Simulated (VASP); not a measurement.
# Si7BO15 (a cell with a defect) in VASP: further runs, part 2 of 2

VASP 6.6.1. Earlier steps stand in the parts before.

## Step 3: Single point, LDA

Contents of INCAR:

```
PREC = Accurate ; ENCUT = 520
EDIFF = 1E-6 ; ISMEAR = -1
SIGMA = 0.01 ; LREAL = False
LASPH = True ; NELM = 120
ALGO = Normal ; ISIF = 2
LWAVE = False ; LCHARG = False
GGA = CA ; NBANDS = 78
NELECT = 120.0 ; GGA_COMPAT = False
```

Contents of KPOINTS:

```
Automatic mesh
0
Gamma
  1 1 1
  0.25 0.25 0.25
```

Contents of POSCAR:

```
Si7BO15
1.0
    0.0000000000      5.0813926894      7.0944098913
    5.0813926894      0.0000000000      7.0944098913
    5.0813926894      5.0813926894      0.0000000000
Si B O
7 1 15
Direct
    0.2317488253      0.2595047296      0.4685798112
    0.7499791885      0.7501646957      0.9853060699
    0.1188130069      0.6428209361      0.1017716030
    0.5995931046      0.1061109689      0.5872074553
    0.4174929236      0.8312742080      0.4039735630
    0.8893932236      0.3571483628      0.8767475291
    0.0296441126     -0.0169748188      0.2699153384
    0.4971872016      0.5542160123      0.7976883620
    0.0334199446      0.2923295140      0.6517188893
    0.5724873468      0.7582214676      0.1860607980
    1.0919577330      0.7768552895      0.2313213193
    0.3737173550      0.2863343998      0.5387587143
    0.9023820820      0.7726296264      1.0258533084
    0.1857960101      0.9199120044      0.3976686716
    0.6573188464      0.4247983035      0.9043144658
    0.0058749441      0.1582257992      0.0593638373
    0.5305219198      0.6311338088      0.5867101770
    0.4000964687      0.0196052063      0.4344750498
    0.8746016866      0.5498951493      0.8874406512
    0.3031402025      0.6023671439      0.8969168376
    0.7929456880      0.0909207757      0.4251659342
    0.1640016958      0.4233421008      0.2543186479
    0.6192998614      0.9618431117      0.8088880625
```

Potentials or basis: VASP PAW LDA potentials, release 64 (Si, B, O).

On the command line:

```console
$ cat potpaw_LDA.64/Si/POTCAR potpaw_LDA.64/B/POTCAR potpaw_LDA.64/O/POTCAR > POTCAR
$ mpirun -np 1 vasp_std > vasp.out
```

OUTCAR:

```text
PREC = Accurate
   ENCUT = 520
   EDIFF = 1E-6
   ISMEAR = -1
   LREAL = False
   LASPH = True
   NELM = 120
   ISIF = 2
   GGA = CA
   NELECT = 120.0

 ion  position               nearest neighbor table
   1  0.232  0.260  0.469-  22 1.61   9 1.61  18 1.63  12 1.68   4 2.91   5 3.10   3 3.10   6 3.12

   2  0.750  0.750  0.985-  10 1.61  19 1.61  13 1.61  23 1.67   3 3.09   6 3.12   5 3.13
   3  0.119  0.643  0.102-  20 1.61  11 1.63  22 1.63  13 1.63   2 3.09   1 3.10
   4  0.600  0.106  0.587-  21 1.56  23 1.56  12 1.58   1 2.91
   5  0.417  0.831  0.404-  10 1.62  17 1.63  14 1.63  18 1.65   1 3.10   2 3.13   7 3.14
   6  0.889  0.357  0.877-   9 1.63  16 1.63  19 1.63  15 1.64   1 3.12   2 3.12
   7  0.030  0.983  0.270-  11 1.61  16 1.61  14 1.62  21 1.67   5 3.14
   8  0.497  0.554  0.798-  20 1.37  17 1.38  15 1.38
   9  0.033  0.292  0.652-   1 1.61   6 1.63
  10  0.572  0.758  0.186-   2 1.61   5 1.62
  11  0.092  0.777  0.231-   7 1.61   3 1.63
  12  0.374  0.286  0.539-   4 1.58   1 1.68
  13  0.902  0.773  0.026-   2 1.61   3 1.63
  14  0.186  0.920  0.398-   7 1.62   5 1.63
  15  0.657  0.425  0.904-   8 1.38   6 1.64
  16  0.006  0.158  0.059-   7 1.61   6 1.63
  17  0.531  0.631  0.587-   8 1.38   5 1.63
  18  0.400  0.020  0.434-   1 1.63   5 1.65
  19  0.875  0.550  0.887-   2 1.61   6 1.63
  20  0.303  0.602  0.897-   8 1.37   3 1.61
  21  0.793  0.091  0.425-   4 1.56   7 1.67
  22  0.164  0.423  0.254-   1 1.61   3 1.63
  23  0.619  0.962  0.809-   4 1.56   2 1.67

  LATTYP: Found a body centered tetragonal cell.
 ALAT       =     7.1861744571
 C/A-ratio  =     1.9744608021

  Lattice vectors:

 A1 = (  -5.0813926894,   0.0000000000,   7.0944098913)
 A2 = (   5.0813926894,   0.0000000000,   7.0944098913)
 A3 = (   0.0000000000,   5.0813926894,  -7.0944098913)

Analysis of symmetry for initial positions (statically):
=====================================================================
 Subroutine PRICEL returns:
 Original cell was already a primitive cell.

 Routine SETGRP: Setting up the symmetry group for a
 body centered tetragonal supercell.

 Subroutine GETGRP returns: Found  1 space group operations
 (whereof  1 operations were pure point group operations)
 out of a pool of 16 trial point group operations.

The static configuration has the point symmetry C_1 .

Analysis of symmetry for dynamics (positions and initial velocities):
=====================================================================
 Subroutine PRICEL returns:
 Original cell was already a primitive cell.

 Routine SETGRP: Setting up the symmetry group for a
 body centered tetragonal supercell.

 Subroutine GETGRP returns: Found  1 space group operations
 (whereof  1 operations were pure point group operations)
 out of a pool of 16 trial point group operations.

The dynamic configuration has the point symmetry C_1 .

 Subroutine INISYM returns: Found  1 space group operations
 (whereof  1 operations are pure point group operations),
 and found     1 'primitive' translations

----------------------------------------------------------------------------------------

                                     Primitive cell

  volume of cell :     366.3632

[... 85 lines left out ...]
 Following reciprocal coordinates:
            Coordinates               Weight
  0.250000  0.250000  0.250000      2.000000
  0.250000  0.000000  0.000000      2.000000
  0.000000  0.000000 -0.250000      2.000000
  0.000000  0.250000  0.000000      2.000000
   k-points           NKPTS =      4   k-points in BZ     NKDIM =      4   number of bands    NBANDS=     78
   number of dos      NEDOS =    301   number of ions     NIONS =     23
   total plane-waves  NPLWV = 264600
   dimension x,y,z NGX =    70 NGY =   70 NGZ =   54
   dimension x,y,z NGXF=   140 NGYF=  140 NGZF=  108
   ions per type =               7   1  15
   NGX,Y,Z   is equivalent  to a cutoff of  13.34, 13.34, 12.49 a.u.
   NGXF,Y,Z  is equivalent  to a cutoff of  26.67, 26.67, 24.98 a.u.
 SYSTEM =  unknown system
   PREC   = accura    normal or accurate (medium, high low for compatibility)
   ISTART =      0    job   : 0-new  1-cont  2-samecut
   ICHARG =      2    charge: 1-file 2-atom 10-const
   ISPIN  =      1    spin polarized calculation?
   LNONCOLLINEAR =      F non collinear calculations
   LSORBIT =      F    spin-orbit coupling
   LASPH  =      T    aspherical Exc in radial PAW
   ENCUT  =  520.0 eV  38.22 Ry    6.18 a.u.  16.23 16.23 13.36*2*pi/ulx,y,z
   NELM   =    120;   NELMIN=  2; NELMDL= -5     # of ELM steps
   EDIFF  = 0.1E-05   stopping-criterion for ELM
   LREAL  =      F    real-space projection
   EDIFFG = 0.1E-04   stopping-criterion for IOM
   NSW    =      0    number of steps for IOM
   IBRION =     -1    ionic relax: 0-MD 1-quasi-New 2-CG
   NFREE  =      0    steps in history (QN), initial steepest desc. (CG)
   ISIF   =      2    stress and relaxation
   ISYM   =      2    0-nonsym 1-usesym 2-fastsym
   POTIM  = 0.5000    time-step for ionic-motion
   TEBEG  =    0.0;   TEEND  =   0.0 temperature during run
   PSTRESS=    0.0 pullay stress
   NELECT =     120.0000    total number of electrons
   NUPDOWN=      -1.0000    fix difference up-down
   EMIN   =  10.00;   EMAX   =-10.00  energy-range for DOS
   EFERMI =   0.00;   METHOD = LEGACY
   ISMEAR =    -1;   SIGMA  =   0.01  broadening in eV -4-tet -1-fermi 0-gaus
   EFERMI_NEDOS =   21; number of points for ismear=-14 and -15
   IALGO  =     38    algorithm
   IMIX   =      4    mixing-type and parameters
     AMIX     =   0.40;   BMIX     =  1.00
     AMIX_MAG =   1.60;   BMIX_MAG =  1.00
  volume/ion in A,a.u.               =      15.93       107.49
  Fermi-wavevector in a.u.,A,eV,Ry     =   1.128491  2.132538 17.326900  1.273491
  Thomas-Fermi vector in A             =   2.265181
   LORBIT       =      0    0 simple, 1 ext, 2 COOP (PROOUT), +10 PAW based schemes
   GGA     = CA    functional components
   LHFCALC =     F    Hartree Fock is set to
   AEXX    =    0.0000 exact exchange contribution
   IVDW    =     0    specifies the selected vdW correction
   LEPSILON=     F    determine dielectric tensor
   LRPA    =     F    only Hartree local field effects (RPA)
 non-spin polarized calculation
  energy-cutoff  :      520.00
  volume of cell :      366.36
 maximum number of plane-waves:      9873
 NGX is ok and might be reduce to    70

 number of electron     119.9999998 magnetization

 Free energy of the ion-electron system (eV)
  ---------------------------------------------------
  ext. energy  EPLUGINS =         0.00000000
  ---------------------------------------------------
  free energy    TOTEN  =      -198.07292168 eV

  energy without entropy =     -198.07292168  energy(sigma->0) =     -198.07292168

 E-fermi :  -0.7472     XC(G=0):  -8.2945

 val. band max:       -1.0113794140   @ k =   0.2500   0.2500   0.2500
 cond. band min:       3.3806485558   @ k =   0.0000   0.0000  -0.2500
 fundamental gap:      4.3920279698
 Fermi energy:        -0.7471557727

 k-point     1 :       0.2500    0.2500    0.2500
  band No.  band energies     occupation
      1     -20.3346      2.00000
      2     -19.7756      2.00000
      3     -19.6154      2.00000
      4     -19.5053      2.00000
      5     -19.1722      2.00000
      6     -19.0897      2.00000
[... 289 lines left out ...]
     71       8.0791      0.00000
     72       8.2296      0.00000
 [bands above 72 left out]

------------------------ aborting loop because EDIFF is reached ----------------------------------------

  FORCE on cell =-STRESS in cart. coord.  units (eV):
  Direction    XX          YY          ZZ          XY          YZ          ZX
  --------------------------------------------------------------------------------------
  -------------------------------------------------------------------------------------
  Total      -16.3125971    -21.4139235    -17.0733000      0.5655331     -1.3312045      0.4291393
  in kB      -71.3381600    -93.6472523    -74.6648615      2.4731862     -5.8216163      1.8767097
  external PRESSURE =     -79.8834246 kB  Pullay stress =       0.0000000 kB

 VOLUME and BASIS-vectors are now :
 -----------------------------------------------------------------------------
  energy-cutoff  :      520.00
  volume of cell :      366.36
      direct lattice vectors                 reciprocal lattice vectors
     0.000000000  5.081392689  7.094409891    -0.098398221  0.098398221  0.070478025
     5.081392689  0.000000000  7.094409891     0.098398221 -0.098398221  0.070478025
     5.081392689  5.081392689  0.000000000     0.098398221  0.098398221 -0.070478025

 POSITION                                       TOTAL-FORCE (eV/Angst)
 -----------------------------------------------------------------------------------
      3.69968      3.55864      3.48515         0.000424     -0.002767      0.023767
      8.81861      8.81767     10.64264         0.030523     -0.066533      0.021157
      3.78357      1.12088      5.40334        -0.023201     -0.030992     -0.010864
      3.52302      6.03060      5.00655         0.007954     -0.024792     -0.001551
      6.27678      4.17419      8.85927        -0.040084      0.055520      0.023247
      6.26991      8.97445      8.84348        -0.027030      0.025256      0.000296
[... 15 lines left out ...]
      3.44346      2.12565      4.16686         0.225897      0.153775      0.193360
      8.99778      7.25718     11.21728        -0.217394      0.123078      0.098819
 -----------------------------------------------------------------------------------
    total drift:                               -0.001397     -0.000015      0.000265

  FREE ENERGIE OF THE ION-ELECTRON SYSTEM (eV)
  ---------------------------------------------------
  free  energy   TOTEN  =      -198.0729216812 eV

  energy  without entropy=     -198.0729216812  energy(sigma->0) =     -198.07292168
```

Wall time 3.9 min (1 thread of Intel Xeon 8481C, shared host); peak memory 0.45 GiB.

Results:

```
Free energy   : -198.0729 eV
Largest force : 0.499 eV/Å
```

Forces on the atoms (eV/Å):
```
Si   0.000 -0.003  0.024
Si   0.031 -0.067  0.021
Si  -0.023 -0.031 -0.011
Si   0.008 -0.025 -0.002
Si  -0.040  0.056  0.023
Si  -0.027  0.025  0.000
Si   0.064  0.002 -0.022
B   -0.020 -0.021 -0.037
O    0.131  0.183  0.235
O    0.152  0.054  0.229
O   -0.028 -0.233  0.093
O   -0.392  0.091 -0.295
O   -0.201  0.168 -0.245
O   -0.261 -0.087  0.136
O   -0.108 -0.177  0.356
O    0.098 -0.134 -0.197
O    0.337 -0.162 -0.083
O    0.110 -0.201 -0.203
O    0.170 -0.054 -0.252
O    0.152  0.251  0.081
O   -0.159  0.088 -0.143
O    0.226  0.154  0.193
O   -0.217  0.123  0.099
```

Levels at points of the mesh, in eV from the Fermi level:
```
           k point  band 57  band 58  band 59  band 60  band 61  band 62  band 63  band 64
(0.25, 0.25, 0.25)    -0.79    -0.67    -0.49    -0.26     4.15     5.04     6.35     7.17
```

Caveat: the cell carries a net charge on a neutralising background, which shifts energy and pressure; the cell is charged against a uniform background, so pressure and absolute levels hang on convention.
